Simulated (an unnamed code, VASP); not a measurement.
**Two plane-wave programs on Fe**

File INCAR:

```
SYSTEM = Fe
  PREC = Accurate
  ENCUT = 520
  EDIFF = 1E-6
  ISMEAR = -1
  SIGMA = 0.1
  LREAL = .False.
  LASPH = .True.
  NELM = 150
  ALGO = Normal
  ISIF = 2
  LWAVE = .False.
  LCHARG = .False.
  MAGMOM = 2.3 0 0
  LORBIT = 11
  LSORBIT = .True.
  GGA_COMPAT = .False.
  LORBMOM = .True.
  LMAXMIX = 4
  GGA = PE
  NBANDS = 19
```

The input KPOINTS:

```
Automatic mesh
0
Gamma
  13 13 13
  0 0 0
```

Contents of POSCAR:

```
Fe
1.0
   -1.4287829046      1.4287829046      1.4718600000
    1.4287829046     -1.4287829046      1.4718600000
    1.4287829046      1.4287829046     -1.4718600000
Fe
1
Direct
    0.0000000000      0.0000000000      0.0000000000
```

Input for the unnamed code:

```yaml
crystal:
  lattice:
    - [-1.4287829046, 1.4287829046, 1.47186]
    - [1.4287829046, -1.4287829046, 1.47186]
    - [1.4287829046, 1.4287829046, -1.47186]
  atoms:
    - { symbol: Fe, position: [0.0, 0.0, 0.0], spin: 2.3, spin_axis: [1.0, 0.0, 0.0] }
magnetization:
  noncollinear: true
  spin_orbit: true
kpoints:
  mp_grid: { grid: [13, 13, 13] }
scf:
  occupations: { method: fermi_dirac, width: 0.1 }
  convergence: { dr2_threshold: 1.0e-09 }
  max_iter: 120
  lower_state_search: "off"
hamiltonian:
  xc: pbe
  pseudopotentials: { kind: paw_fr }
output:
  eigenvalues: false
  hubbard: { sites: [{ species: Fe, l: d }] }
  write_density: true
  write_potential: true
  elf: true
  volumetric_format: npy
```

Change from the starting cell: stretched by +2 % along [0.0, 0.0, 1.0] at fixed volume; spin-orbit coupling, moments along 100, PAW files.

Alike in both runs: task single point; functional PBE; k mesh 13 × 13 × 13; occupations fermi-dirac, width 0.1 eV; non-collinear spin, spin-orbit coupling.

|  | VASP | unnamed code |
| --- | --- | --- |
| version | VASP 6.6.1 | unnamed code |
| potentials or method | VASP PAW PBE potentials, release 64 (Fe) | PAW with the unnamed code's default frozen-core files, fully relativistic files with spin-orbit coupling |
| plane-wave cutoff (eV) | 520 | 420 |
| valence electrons in the cell | 8 | 16 |

VASP gave:

```
net moment per atom (μB) : 2.29
```

**Question.** What did the unnamed code give for the same quantities?

**Answer.** net moment per atom (μB): 2.26.

VASP's potentials hold 8 valence electrons a cell and the unnamed code's 16, so a difference there can come from the potentials and not from the codes.

Run times:

|  | unnamed code | VASP |
| --- | --- | --- |
| wall time | 11 s | not given |
| run on | 2 threads | 1 core |
| processor | Intel Xeon Platinum 8488C (Sapphire Rapids) | Intel Xeon Platinum 8259CL (Skylake/Cascade Lake) |
| launch command | `dft run input.yaml --threads 2 --pin off --max-ram 4096MiB --backend cpu --events-out ev --progress --plain --runs-dir out` | `mpirun -np 1 vasp_ncl > vasp.out` |

Each time is that of a single run on a shared host, so it is rough. A time includes anything else that the run computed. The unnamed code was a development build. These times show the scale of the cost.
